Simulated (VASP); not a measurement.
# Si63Au (a cell with a defect) in VASP: single point with PBEsol

Aim: the single point of Si63Au (a cell with a defect) with PBEsol.

All numbers are computed with VASP 6.6.1; they aren't measurements. Logs are shortened: lines on timing, memory, paths and dates and some standing lists are left out, and cuts for length are marked.

## Step 1: The cell of the first run

The cell holds a defect, 64 atoms: a = 10.866 Å, b = 10.866 Å, c = 10.866 Å, α = 90.00°, β = 90.00°, γ = 90.00°.

## Step 2: Single point, PBEsol

Contents of INCAR:

```
  PREC = Accurate
  ENCUT = 400
  EDIFF = 1E-6
  ISMEAR = -1
  SIGMA = 0.05
  LREAL = Auto
  LASPH = True
  NELM = 120
  ALGO = Normal
  ISIF = 2
  LWAVE = False
  LCHARG = True
  GGA = PS
  LELF = True
  LVHAR = True
  NBANDS = 170
  NELECT = 264.0
  ISYM = 0
  GGA_COMPAT = False
```

Contents of KPOINTS:

```
Automatic mesh
0
Gamma
  1 1 1
  0.25 0.25 0.25
```

Contents of POSCAR:

```
Si63Au
1.0
   10.8655790000      0.0000000000      0.0000000000
    0.0000000000     10.8655790000      0.0000000000
    0.0000000000      0.0000000000     10.8655790000
Si Au
63 1
Direct
    0.0006260000      0.9998570000      0.9995610000
    0.0009390000      0.0000460000      0.5015670000
    0.0008380000      0.5016630000      0.0002020000
    0.0005820000      0.4999110000      0.4995740000
    0.5027980000      0.9997240000      0.0002740000
    0.5005280000      0.0000860000      0.4995520000
    0.5005190000      0.4998690000      0.9996470000
    0.1228700000      0.1262680000      0.1267240000
    0.1244870000      0.1249890000      0.6248470000
    0.1249920000      0.6249070000      0.1251060000
    0.1295170000      0.6230300000      0.6234130000
    0.6256690000      0.1249840000      0.1245880000
    0.6242720000      0.1246320000      0.6272630000
    0.6250470000      0.6276230000      0.1232830000
    0.6264720000      0.6297850000      0.6285490000
    0.2484220000      0.2491810000      0.0001210000
    0.2511740000      0.2491050000      0.5030510000
    0.2504940000      0.7491190000      0.9993050000
    0.2569460000      0.7455110000      0.4973590000
    0.7504660000      0.2511500000      0.0007290000
    0.7434380000      0.2543800000      0.5008870000
    0.7523010000      0.7499780000      0.9982860000
    0.7499620000      0.7511960000      0.5032840000
    0.3736970000      0.3755300000      0.1236190000
    0.3823560000      0.3641660000      0.6262550000
    0.3745070000      0.8786350000      0.1218740000
    0.3768220000      0.8739610000      0.6248870000
    0.8750570000      0.3764570000      0.1268300000
    0.8729750000      0.3774460000      0.6249490000
    0.8756140000      0.8753280000      0.1253640000
    0.8772930000      0.8749400000      0.6239990000
    0.2489600000      0.0000710000      0.2497180000
    0.2503080000      0.9993580000      0.7490240000
    0.2518250000      0.5026430000      0.2491900000
    0.2553370000      0.4966970000      0.7472230000
    0.7506310000      0.0013390000      0.2506700000
    0.7517760000      0.9992460000      0.7492470000
    0.7448110000      0.5013860000      0.2524230000
    0.7494500000      0.5038650000      0.7503780000
    0.3737990000      0.1244840000      0.3756700000
    0.3744010000      0.1212780000      0.8791570000
    0.3849830000      0.6245160000      0.3641600000
    0.3766190000      0.6249690000      0.8736080000
    0.8745090000      0.1274270000      0.3766640000
    0.8752900000      0.1255910000      0.8750260000
    0.8732140000      0.6253440000      0.3769120000
    0.8773760000      0.6240410000      0.8745250000
    0.0005680000      0.2530850000      0.2531460000
    0.9988020000      0.2508510000      0.7486070000
    0.9993130000      0.7488600000      0.2506490000
    0.0021210000      0.7483390000      0.7481040000
    0.4969380000      0.2472400000      0.2467480000
    0.4985480000      0.2445470000      0.7573190000
    0.4997280000      0.7566570000      0.2445330000
    0.5031200000      0.7523540000      0.7521800000
    0.1295130000      0.3767790000      0.3768160000
    0.1257300000      0.3751790000      0.8736830000
    0.1267460000      0.8729060000      0.3754240000
    0.1257900000      0.8740710000      0.8739980000
    0.6141080000      0.3738400000      0.3708400000
    0.6260280000      0.3756510000      0.8744800000
    0.6263570000      0.8752130000      0.3752750000
    0.6267790000      0.8764660000      0.8759560000
    0.4988910000      0.5039490000      0.5063540000
```

Potentials or basis: VASP PAW PBE potentials, release 64 (Si, Au).

The run is started by

```sh
> cat potpaw_PBE.64/Si/POTCAR potpaw_PBE.64/Au/POTCAR > POTCAR
> mpirun -np 1 vasp_std > vasp.out
```

OUTCAR:

```text
PREC = Accurate
   ENCUT = 400
   EDIFF = 1E-6
   ISMEAR = -1
   LREAL = Auto
   LASPH = True
   NELM = 120
   ISIF = 2
   GGA = PS
   NELECT = 264.0
   ISYM = 0

 ion  position               nearest neighbor table
   1  0.001  1.000  1.000-  30 2.35  45 2.36   8 2.36  59 2.36
   2  0.001  0.000  0.502-  31 2.33   9 2.33  44 2.38  58 2.38
   3  0.001  0.502  0.000-  47 2.33  10 2.34  28 2.37  57 2.37
   4  0.001  0.500  0.500-  56 2.35  29 2.36  46 2.36  11 2.36
   5  0.503  1.000  0.000-  26 2.33  41 2.33  63 2.33  12 2.34
   6  0.501  0.000  0.500-  62 2.35  40 2.35  27 2.35  13 2.36
[... 56 lines left out ...]
  63  0.627  0.876  0.876-  55 2.33   5 2.33  22 2.35  37 2.35
  64  0.499  0.504  0.506-  15 2.36  25 2.37  42 2.37  60 2.39

IMPORTANT INFORMATION: All symmetrisations will be switched off!
NOSYMM: (Re-)initialisation of all symmetry stuff for point group C_1.

----------------------------------------------------------------------------------------

                                     Primitive cell

  volume of cell :    1282.7990

  direct lattice vectors                    reciprocal lattice vectors
    10.865579000  0.000000000  0.000000000     0.092033752  0.000000000  0.000000000
     0.000000000 10.865579000  0.000000000     0.000000000  0.092033752  0.000000000
     0.000000000  0.000000000 10.865579000     0.000000000  0.000000000  0.092033752

  length of vectors
    10.865579000 10.865579000 10.865579000     0.092033752  0.092033752  0.092033752

  position of ions in fractional coordinates (direct lattice)
     0.000626000  0.999857000  0.999561000
     0.000939000  0.000046000  0.501567000
     0.000838000  0.501663000  0.000202000
     0.000582000  0.499911000  0.499574000
     0.502798000  0.999724000  0.000274000
     0.500528000  0.000086000  0.499552000
[... 56 lines left out ...]
     0.626779000  0.876466000  0.875956000
     0.498891000  0.503949000  0.506354000

  ion indices of the primitive-cell ions
   primitive index   ion index
                 1           1
                 2           2
                 3           3
                 4           4
                 5           5
                 6           6
[... 56 lines left out ...]
                63          63
                64          64

----------------------------------------------------------------------------------------

 KPOINTS: Automatic mesh

Automatic generation of k-mesh.
 Grid dimensions read from file:
 generate k-points for:    1    1    1

 Generating k-lattice:

  Cartesian coordinates                     Fractional coordinates (reciprocal lattice)
     0.092033752  0.000000000  0.000000000     1.000000000  0.000000000  0.000000000
     0.000000000  0.092033752  0.000000000     0.000000000  1.000000000  0.000000000
     0.000000000  0.000000000  0.092033752     0.000000000  0.000000000  1.000000000

  Length of vectors
     0.092033752  0.092033752  0.092033752

  Shift w.r.t. Gamma in fractional coordinates (k-lattice)
     0.250000000  0.250000000  0.250000000

 Subroutine IBZKPT returns following result:
 ===========================================

 Found      4 irreducible k-points:

 Following reciprocal coordinates:
            Coordinates               Weight
  0.250000  0.250000  0.250000      2.000000
 -0.250000  0.250000  0.250000      2.000000
 -0.250000 -0.250000  0.250000      2.000000
  0.250000 -0.250000  0.250000      2.000000
   k-points           NKPTS =      4   k-points in BZ     NKDIM =      4   number of bands    NBANDS=    170
   number of dos      NEDOS =    301   number of ions     NIONS =     64
   total plane-waves  NPLWV = 373248
   dimension x,y,z NGX =    72 NGY =   72 NGZ =   72
   dimension x,y,z NGXF=   144 NGYF=  144 NGZF=  144
   ions per type =              63   1
   NGX,Y,Z   is equivalent  to a cutoff of  11.02, 11.02, 11.02 a.u.
   NGXF,Y,Z  is equivalent  to a cutoff of  22.03, 22.03, 22.03 a.u.
 SYSTEM =  unknown system
   PREC   = accura    normal or accurate (medium, high low for compatibility)
   ISTART =      0    job   : 0-new  1-cont  2-samecut
   ICHARG =      2    charge: 1-file 2-atom 10-const
   ISPIN  =      1    spin polarized calculation?
   LNONCOLLINEAR =      F non collinear calculations
   LSORBIT =      F    spin-orbit coupling
   LASPH  =      T    aspherical Exc in radial PAW
   ENCUT  =  400.0 eV  29.40 Ry    5.42 a.u.  17.72 17.72 17.72*2*pi/ulx,y,z
   NELM   =    120;   NELMIN=  2; NELMDL= -5     # of ELM steps
   EDIFF  = 0.1E-05   stopping-criterion for ELM
   LREAL  =      T    real-space projection
   EDIFFG = 0.1E-04   stopping-criterion for IOM
   NSW    =      0    number of steps for IOM
   IBRION =     -1    ionic relax: 0-MD 1-quasi-New 2-CG
   NFREE  =      0    steps in history (QN), initial steepest desc. (CG)
   ISIF   =      2    stress and relaxation
   ISYM   =      0    0-nonsym 1-usesym 2-fastsym
   POTIM  = 0.5000    time-step for ionic-motion
   TEBEG  =    0.0;   TEEND  =   0.0 temperature during run
   PSTRESS=    0.0 pullay stress
   NELECT =     264.0000    total number of electrons
   NUPDOWN=      -1.0000    fix difference up-down
   EMIN   =  10.00;   EMAX   =-10.00  energy-range for DOS
   EFERMI =   0.00;   METHOD = LEGACY
   ISMEAR =    -1;   SIGMA  =   0.05  broadening in eV -4-tet -1-fermi 0-gaus
   EFERMI_NEDOS =   21; number of points for ismear=-14 and -15
   IALGO  =     38    algorithm
   IMIX   =      4    mixing-type and parameters
     AMIX     =   0.40;   BMIX     =  1.00
     AMIX_MAG =   1.60;   BMIX_MAG =  1.00
  volume/ion in A,a.u.               =      20.04       135.26
  Fermi-wavevector in a.u.,A,eV,Ry     =   0.966548  1.826510 12.710758  0.934214
  Thomas-Fermi vector in A             =   2.096358
   LORBIT       =      0    0 simple, 1 ext, 2 COOP (PROOUT), +10 PAW based schemes
   GGA     = PS    functional components
   LHFCALC =     F    Hartree Fock is set to
   AEXX    =    0.0000 exact exchange contribution
   IVDW    =     0    specifies the selected vdW correction
   LEPSILON=     F    determine dielectric tensor
   LRPA    =     F    only Hartree local field effects (RPA)
 non-spin polarized calculation
  energy-cutoff  :      400.00
  volume of cell :     1282.80
 maximum number of plane-waves:     23294
 NGX is ok and might be reduce to    70

 number of electron     263.9999983 magnetization

 Free energy of the ion-electron system (eV)
  ---------------------------------------------------
  ext. energy  EPLUGINS =         0.00000000
  ---------------------------------------------------
  free energy    TOTEN  =      -358.46378407 eV

  energy without entropy =     -358.39192469  energy(sigma->0) =     -358.42785438

 E-fermi :   6.2037     XC(G=0):  -9.6017

 val. band max:        6.1186454667   @ k =   0.2500  -0.2500   0.2500
 cond. band min:       6.2363940903   @ k =  -0.2500   0.2500   0.2500
 fundamental gap:      0.1177486235
 Fermi energy:         6.2037262864

 k-point     1 :       0.2500    0.2500    0.2500
  band No.  band energies     occupation
      1      -5.9871      2.00000
      2      -5.4631      2.00000
      3      -5.4590      2.00000
      4      -5.4108      2.00000
      5      -4.9502      2.00000
      6      -4.9491      2.00000
[... 136 lines left out ...]
    143       7.6112      0.00000
    144       7.6965      0.00000

 k-point     2 :      -0.2500    0.2500    0.2500
  band No.  band energies     occupation
      1      -5.9867      2.00000
      2      -5.4820      2.00000
      3      -5.4588      2.00000
      4      -5.3891      2.00000
      5      -4.9718      2.00000
      6      -4.9500      2.00000
[... 136 lines left out ...]
    143       7.5999      0.00000
    144       7.6869      0.00000

 k-point     3 :      -0.2500   -0.2500    0.2500
  band No.  band energies     occupation
      1      -5.9866      2.00000
      2      -5.4760      2.00000
      3      -5.4589      2.00000
      4      -5.3979      2.00000
      5      -4.9644      2.00000
      6      -4.9478      2.00000
[... 136 lines left out ...]
    143       7.6150      0.00000
    144       7.6931      0.00000

 k-point     4 :       0.2500   -0.2500    0.2500
  band No.  band energies     occupation
      1      -5.9866      2.00000
      2      -5.4776      2.00000
      3      -5.4585      2.00000
      4      -5.3963      2.00000
      5      -4.9657      2.00000
      6      -4.9487      2.00000
[... 136 lines left out ...]
    143       7.6118      0.00000
    144       7.6892      0.00000
 [bands above 144 left out]

------------------------ aborting loop because EDIFF is reached ----------------------------------------

  FORCE on cell =-STRESS in cart. coord.  units (eV):
  Direction    XX          YY          ZZ          XY          YZ          ZX
  --------------------------------------------------------------------------------------
  -------------------------------------------------------------------------------------
  Total        7.9396873     14.1814950     14.4066877      3.5367010     -1.7818440      2.4663850
  in kB        9.9164302     17.7122599     17.9935188      4.4172330     -2.2254695      3.0804405
  external PRESSURE =      15.2074030 kB  Pullay stress =       0.0000000 kB

 VOLUME and BASIS-vectors are now :
 -----------------------------------------------------------------------------
  energy-cutoff  :      400.00
  volume of cell :     1282.80
      direct lattice vectors                 reciprocal lattice vectors
    10.865579000  0.000000000  0.000000000     0.092033752  0.000000000  0.000000000
     0.000000000 10.865579000  0.000000000     0.000000000  0.092033752  0.000000000
     0.000000000  0.000000000 10.865579000     0.000000000  0.000000000  0.092033752

 POSITION                                       TOTAL-FORCE (eV/Angst)
 -----------------------------------------------------------------------------------
      0.00680     10.86403     10.86081         0.009653      0.020608      0.020681
      0.01020      0.00050      5.44982         0.023235      0.009216     -0.319436
      0.00911      5.45086      0.00219         0.030557     -0.288228      0.016935
      0.00632      5.43182      5.42816         0.023737      0.044359      0.047116
      5.46319     10.86258      0.00298        -0.072774      0.048057      0.036734
      5.43853      0.00093      5.42792         0.027177      0.016611      0.060143
[... 56 lines left out ...]
      6.81032      9.52331      9.51777         0.029574     -0.011012     -0.012426
      5.42074      5.47570      5.50183        -0.025367     -0.124820     -0.165407
 -----------------------------------------------------------------------------------
    total drift:                                0.003649      0.007123     -0.002777

  FREE ENERGIE OF THE ION-ELECTRON SYSTEM (eV)
  ---------------------------------------------------
  free  energy   TOTEN  =      -358.4637840715 eV

  energy  without entropy=     -358.3919246950  energy(sigma->0) =     -358.42785438
```

Run time: 27 min. Hardware: 1 thread of Intel Xeon 8259CL, shared host; peak memory 0.93 GiB.

What came out:

```
Free energy   : -358.4638 eV
Largest force : 0.437 eV/Å
```

Forces in eV/Å, atoms in the order of the input:
```
Si   0.010  0.021  0.021
Si   0.023  0.009 -0.319
Si   0.031 -0.288  0.017
Si   0.024  0.044  0.047
Si  -0.073  0.048  0.037
Si   0.027  0.017  0.060
Si   0.025  0.054  0.014
Si   0.019 -0.020 -0.019
Si  -0.009 -0.018  0.084
Si  -0.012  0.076 -0.021
Si  -0.002 -0.003 -0.006
Si  -0.004 -0.012 -0.012
Si  -0.016  0.015 -0.033
Si  -0.012 -0.028  0.017
Si  -0.057  0.051  0.062
Si   0.013  0.034 -0.011
Si   0.009 -0.037 -0.085
Si   0.051  0.029  0.016
Si   0.046 -0.031 -0.192
Si   0.061  0.027  0.018
Si   0.073 -0.043 -0.196
Si   0.012  0.025  0.054
Si   0.022  0.006 -0.120
Si  -0.029 -0.059 -0.043
Si  -0.154  0.297  0.196
Si  -0.068 -0.037 -0.029
Si  -0.028 -0.033 -0.042
Si  -0.070  0.157  0.013
Si  -0.054 -0.043 -0.059
Si  -0.024 -0.011  0.000
Si   0.010  0.007  0.126
Si   0.004 -0.009  0.026
Si   0.055  0.018  0.027
Si   0.018 -0.083 -0.028
Si   0.062 -0.141 -0.063
Si   0.070  0.016  0.029
Si   0.015  0.045  0.023
Si   0.068 -0.148 -0.036
Si   0.027 -0.115  0.008
Si  -0.024 -0.048 -0.058
Si  -0.084 -0.042 -0.027
Si  -0.193  0.199  0.338
Si  -0.027 -0.042 -0.025
Si  -0.067  0.016  0.181
Si  -0.020 -0.004 -0.010
Si  -0.049 -0.059 -0.042
Si   0.007  0.123 -0.001
Si   0.000 -0.022 -0.018
Si   0.038  0.050  0.050
Si   0.038  0.055  0.050
Si   0.055 -0.015 -0.014
Si   0.011 -0.002 -0.008
Si   0.146  0.032 -0.115
Si   0.129 -0.085  0.022
Si  -0.040  0.045  0.040
Si  -0.063 -0.017 -0.026
Si  -0.060  0.079  0.006
Si  -0.053  0.004  0.121
Si  -0.045  0.000  0.004
Si   0.225  0.060  0.150
Si  -0.046 -0.023  0.002
Si  -0.047 -0.005 -0.023
Si   0.030 -0.011 -0.012
Au  -0.025 -0.125 -0.165
```

Levels at points of the mesh, in eV from the Fermi level:
| k point | band 130 | band 131 | band 132 | band 133 | band 134 | band 135 |
| --- | --- | --- | --- | --- | --- | --- |
| (0.25, 0.25, 0.25) | -0.89 | -0.66 | -0.11 | 0.17 | 0.42 | 0.42 |

Caveat: the cell carries a net charge on a neutralising background, which shifts energy and pressure; the cell is charged against a uniform background, so pressure and absolute levels hang on convention; the PAW data sets were made with another functional, which shifts forces and pressure a little; spin-orbit coupling is left out, which moves the levels of the heavy elements.
